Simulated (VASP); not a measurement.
Input of a VASP 6.6.1 run:

POSCAR

```
LaC
1.0
    0.0000000000      2.7220337006      2.7220337006
    2.7220337006      0.0000000000      2.7220337006
    2.7220337006      2.7220337006      0.0000000000
La C
1 1
Direct
    0.5000000000      0.5000000000      0.5000000000
    0.0000000000      0.0000000000      0.0000000000
```

File INCAR.step1:

```
SYSTEM = LaC
ALGO = Normal
EDIFF = 1E-5
ENCUT = 660
GGA = PE
GGA_COMPAT = .False.
ISMEAR = 0
LASPH = .True.
LCHARG = .False.
LDAU = .True.
LDAUJ = 0 0
LDAUL = 3 -1
LDAUTYPE = 2
LDAUU = 1 0
LMAXMIX = 6
LREAL = .False.
LWAVE = .True.
NBANDS = 14
NELM = 200
PREC = Accurate
SIGMA = 0.05
```

The input INCAR.step2:

```
SYSTEM = LaC
ALGO = Normal
EDIFF = 1E-6
ENCUT = 660
GGA_COMPAT = .False.
ISIF = 2
ISMEAR = 0
ISTART = 1
LASPH = .True.
LCHARG = .False.
LDAU = .True.
LDAUJ = 0 0
LDAUL = 3 -1
LDAUPRINT = 1
LDAUTYPE = 2
LDAUU = 1 0
LMAXMIX = 6
LMIXTAU = .True.
LREAL = .False.
LWAVE = .False.
METAGGA = R2SCAN
NBANDS = 14
NELM = 200
PREC = Accurate
SIGMA = 0.05
```

File KPOINTS:

```
k-points
0
Gamma
  12 12 12
  0 0 0
```

Potentials or basis: VASP PAW PBE potentials, release 64 (La, C).

The run is started by

```console
$ cat potpaw_PBE.64/La/POTCAR potpaw_PBE.64/C/POTCAR > POTCAR
$ cp INCAR.step1 INCAR
$ mpirun -np 1 vasp_std > vasp.out
$ cp INCAR.step2 INCAR
$ mpirun -np 1 vasp_std > vasp.out
```

**Question.** Predict the pressure.

**Answer.** 0.3 GPa.

**Question.** Predict the band gap on the k mesh.

**Answer.** Zero (an odd number of electrons rules out a gap without spin polarisation).

Eigenvalues of the final occupation matrices:
| site | spin | trace | eigenvalues |
| --- | --- | --- | --- |
| site 1 f | 1 | 0.06 | 0.00 0.01 0.01 0.01 0.01 0.01 0.01 |
| site 1 f | 2 | 0.06 | 0.00 0.01 0.01 0.01 0.01 0.01 0.01 |

Caveat: the PAW data sets were made with another functional, which shifts forces and pressure a little; spin-orbit coupling is left out, which moves the levels of the heavy elements; an odd number of electrons without spin polarisation forces a metal; a magnetic or distorted state may lie lower; U without spin polarisation on a metal has little footing; the U is typed as a test and isn't derived for this compound.

Time and hardware: the r2SCAN+U single point behind this (2 atoms in its input) took 2.9 min of wall time on one MPI rank of Intel Xeon 8481C. The host was shared with other jobs.
